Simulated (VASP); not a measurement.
# TlCl in VASP: further runs

The runs below take TlCl through single point, with LDA.

All numbers are computed with VASP 6.6.1; they aren't measurements. Logs are shortened: lines on timing, memory, paths and dates and some standing lists are left out, and cuts for length are marked.

## Step 1: The cell of the first run

It takes space group R3m (No. 160, trigonal). Conventional cell: a = 5.224 Å, b = 5.224 Å, c = 6.398 Å, α = 90.00°, β = 90.00°, γ = 120.00°. Tl (site symmetry 3m) has 8 Cl at 3.18 to 3.22 Å and 6 Tl at 3.69 Å within 4.2 Å. Cl (site symmetry 3m) has 8 Tl at 3.18 to 3.22 Å and 6 Cl at 3.69 Å within 4.2 Å.

## Step 2: Single point, LDA, non-collinear spin, zero start, spin-orbit coupling (0.01, 0.01] A)

The input, INCAR:

```
SYSTEM = TlCl
PREC = Accurate
ENCUT = 500
EDIFF = 1E-6
ISMEAR = 0
SIGMA = 0.01
LREAL = .FALSE.
LASPH = .TRUE.
NELM = 200
ALGO = Normal
ISIF = 2
LWAVE = .FALSE.
LCHARG = .FALSE.
MAGMOM = 0 0 0 0 0 0
LORBIT = 11
LSORBIT = .TRUE.
GGA_COMPAT = .FALSE.
LORBMOM = .TRUE.
GGA = CA
NBANDS = 32
```

The input, KPOINTS:

```
Automatic mesh
0
G
  6 6 6
  0 0 0
```

The input, POSCAR:

```
TlCl
1.0
    3.6938912584      0.0000000000      0.0000000000
    0.0000000000      3.6938912584      0.0000000000
    0.0000000000      0.0000000000      3.6938912584
Tl Cl
1 1
Direct
    0.0027071723      0.0027071723      0.0027071723
    0.5000000000      0.5000000000      0.5000000000
```

Potentials or basis: VASP PAW LDA potentials, release 64 (Tl_d, Cl).

Started as:

```sh
$ cat potpaw_LDA.64/Tl_d/POTCAR potpaw_LDA.64/Cl/POTCAR > POTCAR
$ mpirun -np 1 vasp_ncl > vasp.out
```

OUTCAR:

```text
SYSTEM = TlCl
   PREC = Accurate
   ENCUT = 500
   EDIFF = 1E-6
   ISMEAR = 0
   LREAL = .FALSE.
   LASPH = .TRUE.
   NELM = 200
   ISIF = 2
   LORBIT = 11
   LSORBIT = .TRUE.
   GGA = CA

 ion  position               nearest neighbor table
   1  0.003  0.003  0.003-   2 3.18   2 3.19   2 3.19   2 3.19   2 3.20   2 3.20   2 3.20   2 3.22

   2  0.500  0.500  0.500-   1 3.18   1 3.19   1 3.19   1 3.19   1 3.20   1 3.20   1 3.20   1 3.22

  LATTYP: Found a simple cubic cell.
 ALAT       =     3.6938912584

  Lattice vectors:

 A1 = (   3.6938912584,   0.0000000000,   0.0000000000)
 A2 = (   0.0000000000,   3.6938912584,   0.0000000000)
 A3 = (   0.0000000000,   0.0000000000,   3.6938912584)

Analysis of symmetry for initial positions (statically):
=====================================================================
 Subroutine PRICEL returns:
 Original cell was already a primitive cell.

 Routine SETGRP: Setting up the symmetry group for a
 simple cubic supercell.

 Subroutine GETGRP returns: Found  6 space group operations
 (whereof  6 operations were pure point group operations)
 out of a pool of 48 trial point group operations.

The static configuration has the point symmetry C_3v.

Analysis of symmetry for dynamics (positions and initial velocities):
=====================================================================
 Subroutine PRICEL returns:
 Original cell was already a primitive cell.

 Routine SETGRP: Setting up the symmetry group for a
 simple cubic supercell.

 Subroutine GETGRP returns: Found  6 space group operations
 (whereof  6 operations were pure point group operations)
 out of a pool of 48 trial point group operations.

The dynamic configuration has the point symmetry C_3v.

Analysis of structural, dynamic, and magnetic symmetry:
=====================================================================
 Subroutine PRICEL returns:
 Original cell was already a primitive cell.

 Routine SETGRP: Setting up the symmetry group for a
 simple cubic supercell.

 Subroutine GETGRP returns: Found  6 space group operations
 (whereof  6 operations were pure point group operations)
 out of a pool of 48 trial point group operations.

The overall configuration has the point symmetry C_3v.

 Subroutine INISYM returns: Found  6 space group operations
 (whereof  6 operations are pure point group operations),
 and found     1 'primitive' translations

----------------------------------------------------------------------------------------

                                     Primitive cell

  volume of cell :      50.4025

  direct lattice vectors                    reciprocal lattice vectors
     3.693891258  0.000000000  0.000000000     0.270717227  0.000000000  0.000000000
     0.000000000  3.693891258  0.000000000     0.000000000  0.270717227  0.000000000
     0.000000000  0.000000000  3.693891258     0.000000000  0.000000000  0.270717227

  length of vectors
     3.693891258  3.693891258  3.693891258     0.270717227  0.270717227  0.270717227

  position of ions in fractional coordinates (direct lattice)
     0.002707172  0.002707172  0.002707172
     0.500000000  0.500000000  0.500000000

  ion indices of the primitive-cell ions
   primitive index   ion index
                 1           1
                 2           2

----------------------------------------------------------------------------------------

 KPOINTS: Automatic mesh

Automatic generation of k-mesh.
 Grid dimensions read from file:
 generate k-points for:    6    6    6

 Generating k-lattice:

  Cartesian coordinates                     Fractional coordinates (reciprocal lattice)
     0.045119538  0.000000000  0.000000000     0.166666667  0.000000000  0.000000000
     0.000000000  0.045119538  0.000000000     0.000000000  0.166666667  0.000000000
     0.000000000  0.000000000  0.045119538     0.000000000  0.000000000  0.166666667

  Length of vectors
     0.045119538  0.045119538  0.045119538

  Shift w.r.t. Gamma in fractional coordinates (k-lattice)
     0.000000000  0.000000000  0.000000000

 Subroutine IBZKPT returns following result:
 ===========================================

 Found     56 irreducible k-points:

 Following reciprocal coordinates:
            Coordinates               Weight
  0.000000  0.000000  0.000000      1.000000
  0.166667  0.000000  0.000000      3.000000
 -0.166667  0.000000  0.000000      3.000000
  0.333333  0.000000  0.000000      3.000000
 -0.333333  0.000000  0.000000      3.000000
  0.500000  0.000000  0.000000      3.000000
[... 16 lines left out ...]
 -0.166667 -0.166667 -0.166667      1.000000
 -0.166667  0.166667  0.166667      3.000000
 [... further k-points ...]
   k-points           NKPTS =     56   k-points in BZ     NKDIM =     56   number of bands    NBANDS=     32
   number of dos      NEDOS =    301   number of ions     NIONS =      2
[... 26 lines left out ...]
   PSTRESS=    0.0 pullay stress
   NELECT =      20.0000    total number of electrons
   NUPDOWN=      -1.0000    fix difference up-down
   EMIN   =  10.00;   EMAX   =-10.00  energy-range for DOS
   EFERMI =   0.00;   METHOD = LEGACY
   ISMEAR =     0;   SIGMA  =   0.01  broadening in eV -4-tet -1-fermi 0-gaus
   EFERMI_NEDOS =   21; number of points for ismear=-14 and -15
   IALGO  =     38    algorithm
   IMIX   =      4    mixing-type and parameters
     AMIX     =   0.40;   BMIX     =  1.00
     AMIX_MAG =   1.60;   BMIX_MAG =  1.00
  volume/ion in A,a.u.               =      25.20       170.07
  Fermi-wavevector in a.u.,A,eV,Ry     =   1.203005  2.273350 19.690634  1.447221
  Thomas-Fermi vector in A             =   2.338770
   LORBIT       =     11    0 simple, 1 ext, 2 COOP (PROOUT), +10 PAW based schemes
   GGA     = CA    functional components
   LHFCALC =     F    Hartree Fock is set to
   AEXX    =    0.0000 exact exchange contribution
   IVDW    =     0    specifies the selected vdW correction
   LEPSILON=     F    determine dielectric tensor
   LRPA    =     F    only Hartree local field effects (RPA)
 Gauss-broadening in eV      SIGMA  =   0.01
  energy-cutoff  :      500.00
  volume of cell :       50.40
 maximum number of plane-waves:      2656
   NGX = 13   NGY = 13   NGZ = 13

 number of electron      19.9999999 magnetization       0.0000000     -0.0000000     -0.0000000

 number of electron      19.9999999 magnetization       0.0000000      0.0000000      0.0000000

 number of electron      19.9999999 magnetization      -0.0000000     -0.0000000     -0.0000000

 Free energy of the ion-electron system (eV)
  ---------------------------------------------------
  ext. energy  EPLUGINS =         0.00000000
  ---------------------------------------------------
  free energy    TOTEN  =        -7.19799742 eV

  energy without entropy =       -7.19799742  energy(sigma->0) =       -7.19799742

 E-fermi :   3.9230     XC(G=0): -10.1302

 val. band max:        3.8375136637   @ k =   0.5000   0.0000   0.0000
 cond. band min:       4.8135194761   @ k =   0.5000   0.5000   0.5000
 fundamental gap:      0.9760058123
 Fermi energy:         3.9230385993

 k-point     1 :       0.0000    0.0000    0.0000
  band No.  band energies     occupation
      1     -10.6450      1.00000
      2     -10.6450      1.00000
      3      -7.5205      1.00000
      4      -7.5205      1.00000
      5      -7.5205      1.00000
      6      -7.5205      1.00000
[... 829 lines left out ...]
     31      17.2336      0.00000
     32      17.2422      0.00000

 [... further k-points ...]

------------------------ aborting loop because EDIFF is reached ----------------------------------------

  FORCE on cell =-STRESS in cart. coord.  units (eV):
  Direction    XX          YY          ZZ          XY          YZ          ZX
  --------------------------------------------------------------------------------------
  -------------------------------------------------------------------------------------
  Total       -0.0484168     -0.0484168     -0.0484168      0.0003241      0.0003241      0.0003241
  in kB       -1.5390571     -1.5390571     -1.5390571      0.0103028      0.0103028      0.0103028
  external PRESSURE =      -1.5390571 kB  Pullay stress =       0.0000000 kB

 VOLUME and BASIS-vectors are now :
 -----------------------------------------------------------------------------
  energy-cutoff  :      500.00
  volume of cell :       50.40
      direct lattice vectors                 reciprocal lattice vectors
     3.693891258  0.000000000  0.000000000     0.270717227  0.000000000  0.000000000
     0.000000000  3.693891258  0.000000000     0.000000000  0.270717227  0.000000000
     0.000000000  0.000000000  3.693891258     0.000000000  0.000000000  0.270717227

 POSITION                                       TOTAL-FORCE (eV/Angst)
 -----------------------------------------------------------------------------------
      0.01000      0.01000      0.01000        -0.003803     -0.003803     -0.003803
      1.84695      1.84695      1.84695         0.003803      0.003803      0.003803
 -----------------------------------------------------------------------------------
    total drift:                               -0.000106     -0.000106     -0.000106

  FREE ENERGIE OF THE ION-ELECTRON SYSTEM (eV)
  ---------------------------------------------------
  free  energy   TOTEN  =        -7.1979974179 eV

  energy  without entropy=       -7.1979974179  energy(sigma->0) =       -7.19799742

 orbital moment (x)

 # of ion     p       d       tot
 ----------------------------------------
  1        -0.000   0.000   0.000
  2        -0.000   0.000  -0.000
 ----------------------------------------
           -0.000   0.000   0.000

 orbital moment (y)

 # of ion     p       d       tot
 ----------------------------------------
  1        -0.000  -0.000  -0.000
  2         0.000   0.000   0.000
 ----------------------------------------
            0.000  -0.000  -0.000

 orbital moment (z)

 # of ion     p       d       tot
 ----------------------------------------
  1         0.000  -0.000  -0.000
  2         0.000   0.000   0.000
 ----------------------------------------
            0.000  -0.000  -0.000

 Spin-Orbit-Coupling matrix elements

 Ion:    1  E_soc:     -0.3860116
 l=   1
     0.0000000    -0.0145934    -0.0145934
    -0.0145934     0.0000000    -0.0145934
    -0.0145934    -0.0145934     0.0000000
 l=   2
     0.0000000    -0.0098321     0.0000000    -0.0098321    -0.0399097
    -0.0098321     0.0000000    -0.0299323    -0.0098321    -0.0099774
     0.0000000    -0.0299323     0.0000000    -0.0299323     0.0000000
    -0.0098321    -0.0098321    -0.0299323     0.0000000    -0.0099774
    -0.0399097    -0.0099774     0.0000000    -0.0099774     0.0000000
 l=   3
     0.0000000     0.0000000     0.0000000     0.0000000     0.0000000     0.0000000     0.0000000
     0.0000000     0.0000000     0.0000000     0.0000000     0.0000000     0.0000000     0.0000000
     0.0000000     0.0000000     0.0000000     0.0000000     0.0000000     0.0000000     0.0000000
     0.0000000     0.0000000     0.0000000     0.0000000     0.0000000     0.0000000     0.0000000
     0.0000000     0.0000000     0.0000000     0.0000000     0.0000000     0.0000000     0.0000000
     0.0000000     0.0000000     0.0000000     0.0000000     0.0000000     0.0000000     0.0000000
     0.0000000     0.0000000     0.0000000     0.0000000     0.0000000     0.0000000     0.0000000

 Ion:    2  E_soc:     -0.0044294
 l=   1
     0.0000000    -0.0007382    -0.0007382
    -0.0007382     0.0000000    -0.0007382
    -0.0007382    -0.0007382     0.0000000
 l=   2
     0.0000000     0.0000000     0.0000000     0.0000000     0.0000000
     0.0000000     0.0000000     0.0000000     0.0000000     0.0000000
     0.0000000     0.0000000     0.0000000     0.0000000     0.0000000
     0.0000000     0.0000000     0.0000000     0.0000000     0.0000000
     0.0000000     0.0000000     0.0000000     0.0000000     0.0000000
 l=   3
     0.0000000     0.0000000     0.0000000     0.0000000     0.0000000     0.0000000     0.0000000
     0.0000000     0.0000000     0.0000000     0.0000000     0.0000000     0.0000000     0.0000000
     0.0000000     0.0000000     0.0000000     0.0000000     0.0000000     0.0000000     0.0000000
     0.0000000     0.0000000     0.0000000     0.0000000     0.0000000     0.0000000     0.0000000
     0.0000000     0.0000000     0.0000000     0.0000000     0.0000000     0.0000000     0.0000000
     0.0000000     0.0000000     0.0000000     0.0000000     0.0000000     0.0000000     0.0000000
     0.0000000     0.0000000     0.0000000     0.0000000     0.0000000     0.0000000     0.0000000

 total charge

# of ion       s       p       d       tot
------------------------------------------
    1        1.306   0.162   9.662  11.130
    2        1.603   3.467   0.000   5.070
--------------------------------------------------
tot          2.909   3.629   9.662  16.200

 magnetization (x)

# of ion       s       p       d       tot
------------------------------------------
    1       -0.000   0.000   0.000  -0.000
    2        0.000   0.000   0.000   0.000
--------------------------------------------------
tot         -0.000   0.000   0.000   0.000

 magnetization (y)

# of ion       s       p       d       tot
------------------------------------------
    1        0.000   0.000   0.000   0.000
    2        0.000   0.000   0.000   0.000
--------------------------------------------------
tot          0.000   0.000   0.000   0.000

 magnetization (z)

# of ion       s       p       d       tot
------------------------------------------
    1        0.000   0.000   0.000   0.000
    2        0.000  -0.000   0.000  -0.000
--------------------------------------------------
tot          0.000  -0.000   0.000  -0.000
```

Run time: 74 s. Hardware: 1 thread of AMD EPYC 9R45 (Zen 5), shared host; peak memory 0.25 GiB.

What came out:

| Property | Result |
| --- | --- |
| Free energy | -7.1980 eV |
| Pressure | -0.2 GPa |
| Largest force | 0.007 eV/Å |
| Net moment | 0.00 μB per cell |
| Valence electrons inside the program's atomic spheres | Tl 11.13; Cl 5.07 |

Forces in eV/Å, atoms in the order of the input:
```
Tl  -0.004 -0.004 -0.004
Cl   0.004  0.004  0.004
```

Moments on the atoms (μB; x, y, z):
```
Tl  0.00 0.00 0.00
Cl  0.00 0.00 0.00
```

Caveat: the cell differs from its parent crystal (0.01, 0.01] A).

## Step 3: Single point, LDA, non-collinear spin, zero start, spin-orbit coupling (-0.01, -0.01] A)

The input, INCAR:

```
PREC = Accurate ; ENCUT = 500
EDIFF = 1E-6 ; ISMEAR = 0
SIGMA = 0.01 ; LREAL = F
LASPH = T ; NELM = 200
ALGO = Normal ; ISIF = 2
LWAVE = F ; LCHARG = T
LNONCOLLINEAR = T ; MAGMOM = 0 0 0 0 0 0
LORBIT = 11 ; LSORBIT = T
GGA_COMPAT = F ; LORBMOM = T
LVHAR = T ; NBANDS = 32
```

The input, KPOINTS:

```
regular mesh
0
Gamma
  6 6 6
```

POSCAR, as its differences from that of step 2:

```diff
@@ -8,3 +8,3 @@
 Direct
-    0.0027071723      0.0027071723      0.0027071723
+   -0.0027071723     -0.0027071723     -0.0027071723
     0.5000000000      0.5000000000      0.5000000000
```

Potentials or basis: VASP PAW LDA potentials, release 64 (Tl_d, Cl).

Started as:

```sh
$ cat potpaw_LDA.64/Tl_d/POTCAR potpaw_LDA.64/Cl/POTCAR > POTCAR
$ mpirun -np 1 vasp_ncl > vasp.out
```

It took 85 s on 1 thread of AMD EPYC 9R45 (Zen 5), shared host; peak memory 0.25 GiB.

Results (log left out):

```
Free energy                                           : -7.1980 eV
Pressure                                              : -0.2 GPa
Largest force                                         : 0.007 eV/Å
Net moment                                            : 0.00 μB per cell
Valence electrons inside the program's atomic spheres : Tl 11.13; Cl 5.07
```

Forces on the atoms (eV/Å):
```
Tl   0.004  0.004  0.004
Cl  -0.004 -0.004 -0.004
```

Moments on the atoms (μB; x, y, z):
```
Tl  0.00 0.00 0.00
Cl  0.00 0.00 0.00
```

Caveat: the cell differs from its parent crystal (-0.01, -0.01] A).

## Step 4: Single point, LDA, non-collinear spin, zero start, spin-orbit coupling (z stretched by -0.5 %, x and y held)

The input, INCAR:

```
  ALGO = Normal
  EDIFF = 1E-6
  ENCUT = 500
  GGA = CA
  GGA_COMPAT = False
  ISIF = 2
  ISMEAR = 0
  LASPH = True
  LCHARG = False
  LORBIT = 11
  LORBMOM = True
  LREAL = False
  LSORBIT = True
  LWAVE = False
  MAGMOM = 0 0 0 0 0 0
  NBANDS = 32
  NELM = 200
  PREC = Accurate
  SIGMA = 0.01
```

The input, KPOINTS:

```
k-points
0
Gamma
  6 6 6
```

The input, POSCAR:

```
TlCl
1.0
    3.6938912584      0.0000000000      0.0000000000
    0.0000000000      3.6938912584      0.0000000000
    0.0000000000      0.0000000000      3.6754218021
Tl Cl
1 1
Direct
    0.0000000000      0.0000000000      0.0000000000
    0.5000000000      0.5000000000      0.5000000000
```

Started as:

```sh
$ cat potpaw_LDA.64/Tl_d/POTCAR potpaw_LDA.64/Cl/POTCAR > POTCAR
$ mpirun -np 1 vasp_ncl > vasp.out
```

Wall time 59 s (1 thread of AMD EPYC 9R45 (Zen 5), shared host); peak memory 0.22 GiB.

Results (log left out):

```
Free energy                                           : -7.1980 eV
Pressure                                              : 0.0 GPa
Net moment                                            : 0.00 μB per cell
Valence electrons inside the program's atomic spheres : Tl 11.13; Cl 5.07
```

Stress tensor (GPa, compression positive):
```
-0.01  0.00  0.00
 0.00 -0.01  0.00
 0.00  0.00  0.12
```

Moments on the atoms (μB; x, y, z):
```
Tl  0.00 0.00 0.00
Cl  0.00 0.00 0.00
```

Caveat: the cell differs from its parent crystal (z stretched by -0.5 %, x and y held).

## Step 5: Single point, LDA, non-collinear spin, zero start, spin-orbit coupling (z stretched by +0.5 %, x and y held)

The input, INCAR:

```
SYSTEM = TlCl
PREC = Accurate ; ENCUT = 500
EDIFF = 1E-6 ; ISMEAR = 0
SIGMA = 0.01 ; LREAL = .False.
LASPH = .True. ; NELM = 200
ALGO = Normal ; ISIF = 2
LWAVE = .False. ; LCHARG = .True.
MAGMOM = 0 0 0 0 0 0 ; LORBIT = 11
LSORBIT = .True. ; GGA_COMPAT = .False.
LORBMOM = .True. ; LVHAR = .True.
NBANDS = 32
```

The input, KPOINTS:

```
Automatic mesh
0
Gamma
  6 6 6
  0 0 0
```

POSCAR, as its differences from that of step 4:

```diff
@@ -4,3 +4,3 @@
     0.0000000000      3.6938912584      0.0000000000
-    0.0000000000      0.0000000000      3.6754218021
+    0.0000000000      0.0000000000      3.7123607147
 Tl Cl
```

Started as:

```sh
$ cat potpaw_LDA.64/Tl_d/POTCAR potpaw_LDA.64/Cl/POTCAR > POTCAR
$ mpirun -np 1 vasp_ncl > vasp.out
```

Run time: 61 s. Hardware: 1 thread of AMD EPYC 9R45 (Zen 5), shared host; peak memory 0.23 GiB.

Results (log left out):

```
Free energy                                           : -7.1978 eV
Pressure                                              : -0.3 GPa
Net moment                                            : 0.00 μB per cell
Valence electrons inside the program's atomic spheres : Tl 11.13; Cl 5.07
```

Stress tensor (GPa, compression positive):
```
-0.30  0.00  0.00
 0.00 -0.30  0.00
 0.00  0.00 -0.43
```

Moments on the atoms (μB; x, y, z):
```
Tl  0.00 0.00 0.00
Cl  0.00 0.00 0.00
```

Caveat: the cell differs from its parent crystal (z stretched by +0.5 %, x and y held).

## Step 6: Summary

```csv
cell,pressure (GPa),moment (μB)
"a = 3.694 Å, 2 atoms, atomic positions A",-0.2,0.00
"a = 3.694, b = 3.694, c = 3.675 Å, 2 atoms, atomic positions B",0.0,0.00
"a = 3.694, b = 3.694, c = 3.712 Å, 2 atoms, atomic positions B",-0.3,0.00
```

Alike in all rows: task single point; level LDA; potentials or basis VASP PAW LDA potentials, release 64 (Tl_d, Cl); spin non-collinear, zero start, SOC; k mesh 6 × 6 × 6; cutoff (eV) 500; smearing gaussian 0.01 eV.

Absolute energies hang on the potentials; compare differences alone.
